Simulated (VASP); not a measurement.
# Rh (Fm-3m) in VASP: a series of runs

Runs on Rh. Level: RPBE. Tasks: single point.

Everything below comes from runs of VASP 6.6.1. Logs are shortened: lines on timing, memory, paths and dates and some standing lists are left out, and cuts for length are marked.

### 1 The cell of the first run

The structure is cubic, space group Fm-3m (No. 225). Conventional cell: a = 3.907 Å, b = 3.907 Å, c = 3.907 Å, α = 90.00°, β = 90.00°, γ = 90.00°. Rh (site symmetry m-3m) has 12 Rh at 2.76 Å within 3.6 Å.

### 2 Single point, RPBE (14.91 Å³/atom)

File INCAR:

```
ALGO = Normal
EDIFF = 1E-6
ENCUT = 500
GGA = RP
GGA_COMPAT = F
ISIF = 2
ISMEAR = -1
LASPH = T
LCHARG = T
LELF = T
LREAL = F
LVHAR = T
LWAVE = F
NBANDS = 14
NELM = 120
PREC = Accurate
SIGMA = 0.1
```

File KPOINTS:

```
k-points
0
Gamma
  23 23 23
```

File POSCAR:

```
Rh
1.0
    0.0000000000      1.9533102815      1.9533102815
    1.9533102815      0.0000000000      1.9533102815
    1.9533102815      1.9533102815      0.0000000000
Rh
1
Direct
    0.0000000000      0.0000000000      0.0000000000
```

Potentials or basis: VASP PAW PBE potentials, release 64 (Rh_pv).

On the command line:

```bash
> cat potpaw_PBE.64/Rh_pv/POTCAR > POTCAR
> mpirun -np 1 vasp_std > vasp.out
```

OUTCAR:

```text
EDIFF = 1E-6
   ENCUT = 500
   GGA = RP
   ISIF = 2
   ISMEAR = -1
   LASPH = T
   LREAL = F
   NELM = 120
   PREC = Accurate

 ion  position               nearest neighbor table
   1  0.000  0.000  0.000-

  LATTYP: Found a face centered cubic cell.
 ALAT       =     3.9066205630

  Lattice vectors:

 A1 = (   0.0000000000,   1.9533102815,   1.9533102815)
 A2 = (   1.9533102815,   0.0000000000,   1.9533102815)
 A3 = (   1.9533102815,   1.9533102815,   0.0000000000)

Analysis of symmetry for initial positions (statically):
=====================================================================
 Subroutine PRICEL returns:
 Original cell was already a primitive cell.

 Routine SETGRP: Setting up the symmetry group for a
 face centered cubic supercell.

 Subroutine GETGRP returns: Found 48 space group operations
 (whereof 48 operations were pure point group operations)
 out of a pool of 48 trial point group operations.

The static configuration has the point symmetry O_h .

Analysis of symmetry for dynamics (positions and initial velocities):
=====================================================================
 Subroutine PRICEL returns:
 Original cell was already a primitive cell.

 Routine SETGRP: Setting up the symmetry group for a
 face centered cubic supercell.

 Subroutine GETGRP returns: Found 48 space group operations
 (whereof 48 operations were pure point group operations)
 out of a pool of 48 trial point group operations.

The dynamic configuration has the point symmetry O_h .

 Subroutine INISYM returns: Found 48 space group operations
 (whereof 48 operations are pure point group operations),
 and found     1 'primitive' translations

----------------------------------------------------------------------------------------

                                     Primitive cell

  volume of cell :      14.9054

  direct lattice vectors                    reciprocal lattice vectors
     0.000000000  1.953310282  1.953310282    -0.255975717  0.255975717  0.255975717
     1.953310282  0.000000000  1.953310282     0.255975717 -0.255975717  0.255975717
     1.953310282  1.953310282  0.000000000     0.255975717  0.255975717 -0.255975717

  length of vectors
     2.762397892  2.762397892  2.762397892     0.443362947  0.443362947  0.443362947

  position of ions in fractional coordinates (direct lattice)
     0.000000000  0.000000000  0.000000000

  ion indices of the primitive-cell ions
   primitive index   ion index
                 1           1

----------------------------------------------------------------------------------------

 KPOINTS: k-points

Automatic generation of k-mesh.
 Grid dimensions read from file:
 generate k-points for:   23   23   23

 Generating k-lattice:

  Cartesian coordinates                     Fractional coordinates (reciprocal lattice)
    -0.011129379  0.011129379  0.011129379     0.043478261  0.000000000  0.000000000
     0.011129379 -0.011129379  0.011129379     0.000000000  0.043478261  0.000000000
     0.011129379  0.011129379 -0.011129379     0.000000000  0.000000000  0.043478261

  Length of vectors
     0.019276650  0.019276650  0.019276650

  Shift w.r.t. Gamma in fractional coordinates (k-lattice)
     0.000000000  0.000000000  0.000000000

 Subroutine IBZKPT returns following result:
 ===========================================

 Found    364 irreducible k-points:

 Following reciprocal coordinates:
            Coordinates               Weight
  0.000000  0.000000  0.000000      1.000000
  0.043478  0.000000  0.000000      8.000000
  0.086957  0.000000  0.000000      8.000000
  0.130435  0.000000  0.000000      8.000000
  0.173913  0.000000  0.000000      8.000000
  0.217391  0.000000  0.000000      8.000000
[... 16 lines left out ...]
  0.478261  0.043478  0.000000     24.000000
 -0.478261  0.043478  0.000000     24.000000
 [... further k-points ...]
   k-points           NKPTS =    364   k-points in BZ     NKDIM =    364   number of bands    NBANDS=     14
   number of dos      NEDOS =    301   number of ions     NIONS =      1
   total plane-waves  NPLWV =   8000
   dimension x,y,z NGX =    20 NGY =   20 NGZ =   20
   dimension x,y,z NGXF=    40 NGYF=   40 NGZF=   40
   ions per type =               1
   NGX,Y,Z   is equivalent  to a cutoff of  12.04, 12.04, 12.04 a.u.
   NGXF,Y,Z  is equivalent  to a cutoff of  24.07, 24.07, 24.07 a.u.
 SYSTEM =  unknown system
   PREC   = accura    normal or accurate (medium, high low for compatibility)
   ISTART =      0    job   : 0-new  1-cont  2-samecut
   ICHARG =      2    charge: 1-file 2-atom 10-const
   ISPIN  =      1    spin polarized calculation?
   LNONCOLLINEAR =      F non collinear calculations
   LSORBIT =      F    spin-orbit coupling
   LASPH  =      T    aspherical Exc in radial PAW
   ENCUT  =  500.0 eV  36.75 Ry    6.06 a.u.   5.04  5.04  5.04*2*pi/ulx,y,z
   NELM   =    120;   NELMIN=  2; NELMDL= -5     # of ELM steps
   EDIFF  = 0.1E-05   stopping-criterion for ELM
   LREAL  =      F    real-space projection
   EDIFFG = 0.1E-04   stopping-criterion for IOM
   NSW    =      0    number of steps for IOM
   IBRION =     -1    ionic relax: 0-MD 1-quasi-New 2-CG
   NFREE  =      0    steps in history (QN), initial steepest desc. (CG)
   ISIF   =      2    stress and relaxation
   ISYM   =      2    0-nonsym 1-usesym 2-fastsym
   POTIM  = 0.5000    time-step for ionic-motion
   TEBEG  =    0.0;   TEEND  =   0.0 temperature during run
   PSTRESS=    0.0 pullay stress
   NELECT =      15.0000    total number of electrons
   NUPDOWN=      -1.0000    fix difference up-down
   EMIN   =  10.00;   EMAX   =-10.00  energy-range for DOS
   EFERMI =   0.00;   METHOD = LEGACY
   ISMEAR =    -1;   SIGMA  =   0.10  broadening in eV -4-tet -1-fermi 0-gaus
   EFERMI_NEDOS =   21; number of points for ismear=-14 and -15
   IALGO  =     38    algorithm
   IMIX   =      4    mixing-type and parameters
     AMIX     =   0.40;   BMIX     =  1.00
     AMIX_MAG =   1.60;   BMIX_MAG =  1.00
  volume/ion in A,a.u.               =      14.91       100.59
  Fermi-wavevector in a.u.,A,eV,Ry     =   1.640555  3.100199 36.618983  2.691419
  Thomas-Fermi vector in A             =   2.731173
   LORBIT       =      0    0 simple, 1 ext, 2 COOP (PROOUT), +10 PAW based schemes
   GGA     = RP    functional components
   LHFCALC =     F    Hartree Fock is set to
   AEXX    =    0.0000 exact exchange contribution
   IVDW    =     0    specifies the selected vdW correction
   LEPSILON=     F    determine dielectric tensor
   LRPA    =     F    only Hartree local field effects (RPA)
 non-spin polarized calculation
  energy-cutoff  :      500.00
  volume of cell :       14.91
 maximum number of plane-waves:       388
   NGX =  9   NGY =  9   NGZ =  9

 number of electron      14.9999993 magnetization

 Free energy of the ion-electron system (eV)
  ---------------------------------------------------
  ext. energy  EPLUGINS =         0.00000000
  ---------------------------------------------------
  free energy    TOTEN  =        -6.62470137 eV

  energy without entropy =       -6.57289922  energy(sigma->0) =       -6.59880030

 E-fermi :  10.5593     XC(G=0): -13.4125

 val. band max:       10.5518680382   @ k =  -0.4348   0.4783   0.0435
 cond. band min:      10.5602570923   @ k =  -0.4783   0.2609   0.1304
 fundamental gap:      0.0083890541
 Fermi energy:        10.5593420570

 k-point     1 :       0.0000    0.0000    0.0000
  band No.  band energies     occupation
      1     -35.6695      2.00000
      2     -35.6695      2.00000
      3     -35.6695      2.00000
      4       3.2348      2.00000
      5       7.8656      2.00000
      6       7.8656      2.00000
      7       7.8656      2.00000
      8       9.6893      1.99967
      9       9.6893      1.99967
     10      26.5961      0.00000
     11      31.4262      0.00000
     12      31.6272      0.00000
     13      31.6272      0.00000
     14      31.6272      0.00000

 k-point     2 :       0.0435    0.0000    0.0000
  band No.  band energies     occupation
      1     -35.6800      2.00000
      2     -35.6709      2.00000
      3     -35.6709      2.00000
      4       3.3058      2.00000
      5       7.8357      2.00000
      6       7.8925      2.00000
      7       7.8925      2.00000
      8       9.6747      1.99971
      9       9.6747      1.99971
     10      26.6907      0.00000
     11      31.1750      0.00000
     12      31.4260      0.00000
     13      31.7231      0.00000
     14      31.7231      0.00000

 k-point     3 :       0.0870    0.0000    0.0000
  band No.  band energies     occupation
      1     -35.7106      2.00000
      2     -35.6752      2.00000
      3     -35.6752      2.00000
      4       3.5137      2.00000
      5       7.7549      2.00000
      6       7.9671      2.00000
      7       7.9671      2.00000
      8       9.6385      1.99980
      9       9.6385      1.99980
     10      26.9514      0.00000
     11      30.1473      0.00000
     12      31.4254      0.00000
     13      32.0044      0.00000
     14      32.0044      0.00000
[... 324 lines left out ...]
 k-point    23 :       0.4783    0.0435    0.0000
  band No.  band energies     occupation
      1     -36.2097      2.00000
      2     -35.7515      2.00000
      3     -35.7494      2.00000
      4       5.1772      2.00000
      5       7.7648      2.00000
      6       7.8626      2.00000
      7      10.3551      1.77038
      8      11.0551      0.01397
      9      11.8867      0.00000
     10      18.7121      0.00000
     11      26.1972      0.00000
     12      31.0164      0.00000
     13      31.1367      0.00000
     14      31.4250      0.00000

 k-point    24 :      -0.4783    0.0435    0.0000
  band No.  band energies     occupation
      1     -36.2162      2.00000
      2     -35.7544      2.00000
      3     -35.7485      2.00000
      4       5.1677      2.00000
      5       7.7584      2.00000
      6       7.8442      2.00000
      7      10.4747      1.39982
      8      11.0365      0.01678
      9      12.0631      0.00000
     10      18.4546      0.00000
     11      26.1463      0.00000
     12      30.8651      0.00000
     13      31.1052      0.00000
     14      31.4247      0.00000

 [... further k-points ...]

------------------------ aborting loop because EDIFF is reached ----------------------------------------

  FORCE on cell =-STRESS in cart. coord.  units (eV):
  Direction    XX          YY          ZZ          XY          YZ          ZX
  --------------------------------------------------------------------------------------
  -------------------------------------------------------------------------------------
  Total       -0.7469957     -0.7469957     -0.7469957      0.0000000      0.0000000     -0.0000000
  in kB      -80.2943446    -80.2943446    -80.2943446      0.0000000      0.0000000     -0.0000000
  external PRESSURE =     -80.2943446 kB  Pullay stress =       0.0000000 kB

 VOLUME and BASIS-vectors are now :
 -----------------------------------------------------------------------------
  energy-cutoff  :      500.00
  volume of cell :       14.91
      direct lattice vectors                 reciprocal lattice vectors
     0.000000000  1.953310282  1.953310282    -0.255975717  0.255975717  0.255975717
     1.953310282  0.000000000  1.953310282     0.255975717 -0.255975717  0.255975717
     1.953310282  1.953310282  0.000000000     0.255975717  0.255975717 -0.255975717

 POSITION                                       TOTAL-FORCE (eV/Angst)
 -----------------------------------------------------------------------------------
      0.00000      0.00000      0.00000        -0.000000     -0.000000      0.000000
 -----------------------------------------------------------------------------------
    total drift:                                0.000000      0.000000      0.000000

  FREE ENERGIE OF THE ION-ELECTRON SYSTEM (eV)
  ---------------------------------------------------
  free  energy   TOTEN  =        -6.6247013711 eV

  energy  without entropy=       -6.5728992240  energy(sigma->0) =       -6.59880030
```

Run time: 59 s. Hardware: 1 thread of Intel Xeon (Emerald Rapids), shared host; peak memory 0.18 GiB.

Results:

```yaml
Free_energy: -6.6247 eV
Pressure: -8.0 GPa
Band_gap_on_the_k_mesh: zero (an odd number of electrons rules out a gap without spin polarisation)
```

Caveat: the cell stands under tension; the PAW data sets were made with another functional, which shifts forces and pressure a little.

### 3 Single point, RPBE (12.61 Å³/atom)

This run uses another cell than the first one, of 12.61 Å³/atom.

File INCAR:

```
SYSTEM = Rh
PREC = Accurate
ENCUT = 500
EDIFF = 1E-6
ISMEAR = -1
SIGMA = 0.1
LREAL = .FALSE.
LASPH = .TRUE.
NELM = 120
ALGO = Normal
ISIF = 2
LWAVE = .FALSE.
LCHARG = .TRUE.
GGA = RP
LELF = .TRUE.
LVHAR = .TRUE.
NBANDS = 14
GGA_COMPAT = .FALSE.
```

File KPOINTS:

```
regular mesh
0
G
  23 23 23
  0 0 0
```

File POSCAR:

```
Rh
1.0
    0.0000000000      1.8475137544      1.8475137544
    1.8475137544      0.0000000000      1.8475137544
    1.8475137544      1.8475137544      0.0000000000
Rh
1
Direct
    0.0000000000      0.0000000000      0.0000000000
```

Potentials or basis: VASP PAW PBE potentials, release 64 (Rh_pv).

On the command line:

```bash
> cat potpaw_PBE.64/Rh_pv/POTCAR > POTCAR
> mpirun -np 1 vasp_std > vasp.out
```

Run time: 46 s. Hardware: 1 thread of Intel Xeon 8481C, shared host; peak memory 0.17 GiB.

It converged, with:

```yaml
Free_energy: -6.4388 eV
Pressure: 42.3 GPa
Band_gap_on_the_k_mesh: zero (an odd number of electrons rules out a gap without spin polarisation)
```

Levels at points of the mesh, in eV from the Fermi level:
```csv
k point,band 4,band 5,band 6,band 7,band 8,band 9,band 10,band 11
"(0.00, 0.00, 0.00)",-8.56,-3.50,-3.50,-3.50,-1.12,-1.12,15.91,20.35
```

Caveat: the cell stands under pressure; the PAW data sets were made with another functional, which shifts forces and pressure a little.

### 4 Single point, RPBE (15.48 Å³/atom)

This run uses another cell than the first one, of 15.48 Å³/atom.

File INCAR:

```
SYSTEM = Rh
  PREC = Accurate
  ENCUT = 500
  EDIFF = 1E-6
  ISMEAR = -1
  SIGMA = 0.1
  LREAL = .False.
  LASPH = .True.
  NELM = 120
  ALGO = Normal
  ISIF = 2
  LWAVE = .False.
  LCHARG = .True.
  GGA = RP
  LELF = .True.
  LVHAR = .True.
  NBANDS = 14
  GGA_COMPAT = .False.
```

File KPOINTS:

```
regular mesh
0
Gamma
  23 23 23
  0 0 0
```

File POSCAR:

```
Rh
1.0
    0.0000000000      1.9780383532      1.9780383532
    1.9780383532      0.0000000000      1.9780383532
    1.9780383532      1.9780383532      0.0000000000
Rh
1
Direct
    0.0000000000      0.0000000000      0.0000000000
```

On the command line:

```bash
> cat potpaw_PBE.64/Rh_pv/POTCAR > POTCAR
> mpirun -np 1 vasp_std > vasp.out
```

It took 41 s on 1 thread of Intel Xeon 8481C, shared host; peak memory 0.18 GiB.

Results (log left out):

| Quantity | Value |
| --- | --- |
| Free energy | -6.5837 eV |
| Pressure | -14.6 GPa |
| Band gap on the k mesh | zero (an odd number of electrons rules out a gap without spin polarisation) |

Levels at points of the mesh, in eV from the Fermi level:
```
           k point  band 4  band 5  band 6  band 7  band 8  band 9  band 10  band 11
(0.00, 0.00, 0.00)   -7.06   -2.54   -2.54   -2.54   -0.82   -0.82    16.03    20.85
```

Caveat: the cell stands under tension; the PAW data sets were made with another functional, which shifts forces and pressure a little.

### 5 Single point, RPBE (13.19 Å³/atom)

This run uses another cell than the first one, of 13.19 Å³/atom.

File INCAR:

```
  PREC = Accurate
  ENCUT = 500
  EDIFF = 1E-6
  ISMEAR = -1
  SIGMA = 0.1
  LREAL = False
  LASPH = True
  NELM = 120
  ALGO = Normal
  ISIF = 2
  LWAVE = False
  LCHARG = False
  GGA = RP
  NBANDS = 14
  GGA_COMPAT = False
```

File KPOINTS:

```
Automatic mesh
0
Gamma
  23 23 23
```

File POSCAR:

```
Rh
1.0
    0.0000000000      1.8750926525      1.8750926525
    1.8750926525      0.0000000000      1.8750926525
    1.8750926525      1.8750926525      0.0000000000
Rh
1
Direct
    0.0000000000      0.0000000000      0.0000000000
```

On the command line:

```bash
> cat potpaw_PBE.64/Rh_pv/POTCAR > POTCAR
> mpirun -np 1 vasp_std > vasp.out
```

It took 30 s on 1 thread of Intel Xeon (Emerald Rapids), shared host; peak memory 0.17 GiB.

Results (log left out):

```
Free energy            : -6.5574 eV
Pressure               : 24.6 GPa
Band gap on the k mesh : zero (an odd number of electrons rules out a gap without spin polarisation)
```

Levels at points of the mesh, in eV from the Fermi level:
```
           k point  band 5  band 6  band 7  band 8  band 9  band 10
(0.00, 0.00, 0.00)   -3.27   -3.27   -3.27   -1.05   -1.05    15.97
```

Caveat: the cell stands under pressure; the PAW data sets were made with another functional, which shifts forces and pressure a little.

### 6 Overview

```csv
cell,gap on the mesh (eV),pressure (GPa)
"a = 2.762 Å, angles 60.0°, 1 atom",none,-8.0
"a = 2.613 Å, angles 60.0°, 1 atom",none,42.3
"a = 2.797 Å, angles 60.0°, 1 atom",none,-14.6
"a = 2.652 Å, angles 60.0°, 1 atom",none,24.6
```

Alike in all rows: task single point; level RPBE; potentials or basis VASP PAW PBE potentials, release 64 (Rh_pv); no spin polarisation; k mesh 23 × 23 × 23; cutoff (eV) 500; smearing fermi-dirac 0.1 eV.

Caveats: the PAW data sets were made with another functional, which shifts forces and pressure a little; the cell stands under tension (at least some runs); the cell stands under pressure (at least some runs).

Total energies depend on the potentials used, so only differences within one code and one set of settings carry meaning.
